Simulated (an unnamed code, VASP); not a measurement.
# Pt: VASP beside the unnamed code

The input INCAR:

```
PREC = Accurate
ENCUT = 520
EDIFF = 1E-7
ISMEAR = -1
SIGMA = 0.1
LREAL = F
LASPH = T
NELM = 60
ALGO = Normal
ISIF = 2
LWAVE = F
LCHARG = F
NBANDS = 11
```

Contents of KPOINTS:

```
regular mesh
0
Gamma
  23 23 23
```

Contents of POSCAR:

```
Pt
1.0
    0.0000000000      1.9474302061      1.9474302061
    1.9474302061      0.0000000000      1.9474302061
    1.9474302061      1.9474302061      0.0000000000
Pt
1
Direct
    0.0000000000      0.0000000000      0.0000000000
```

Input for the unnamed code:

```yaml
crystal:
  lattice:
    - [0.0, 1.9474302061, 1.9474302061]
    - [1.9474302061, 0.0, 1.9474302061]
    - [1.9474302061, 1.9474302061, 0.0]
  atoms:
    - { symbol: Pt, position: [0.0, 0.0, 0.0] }
hamiltonian:
  xc: lda
  pseudopotentials:
    kind: paw
    paw:
      Pt: "pseudopotentials/Pt.paw"
basis:
  ecutwfc: 420
  fft_grid_basis: typed
kpoints:
  mp_grid: { grid: [23, 23, 23], shift: [0, 0, 0] }
magnetization:
  spin_polarized: false
scf:
  occupations: { method: fermi_dirac, width: 0.1 }
  lower_state_search: "off"
output:
  stress: true
  write_density: true
  write_potential: true
  elf: true
  volumetric_format: npy
```

Alike in both runs: task single point; functional LDA; k mesh 23 × 23 × 23; occupations fermi-dirac, width 0.1 eV; no spin polarisation.

|  | VASP | unnamed code |
| --- | --- | --- |
| version | VASP 6.6.1 | unnamed code |
| potentials or method | VASP PAW LDA potentials, release 64 (Pt), cutoff 520 eV | plane waves (420 eV) with PAW, scalar-relativistic |
| valence electrons in the cell | 10 | 18 |

The unnamed code gave:

| Item | Value |
| --- | --- |
| pressure (GPa) | 0.1 |

**Question.** Which values does VASP return?

**Answer.** Pressure (GPa): 0.9.

LDA's correlation is that of Perdew and Zunger in VASP and of Perdew and Wang (1992) in the unnamed code. VASP's potentials hold 10 valence electrons a cell and the unnamed code's 18, so a difference there can come from the potentials and not from the codes.

Neither program's run includes spin-orbit coupling.

Run times:

- unnamed code: 2.2 s of wall time on 2 threads of an Arm Neoverse V2, started by `dft run input.yaml --threads 2 --pin off --max-ram 5120MiB --backend cpu --events-out ev --progress --plain --runs-dir out`.

Each run was timed once on a shared host, so it is rough. A time includes anything else that the run computed. The unnamed code was a development build.
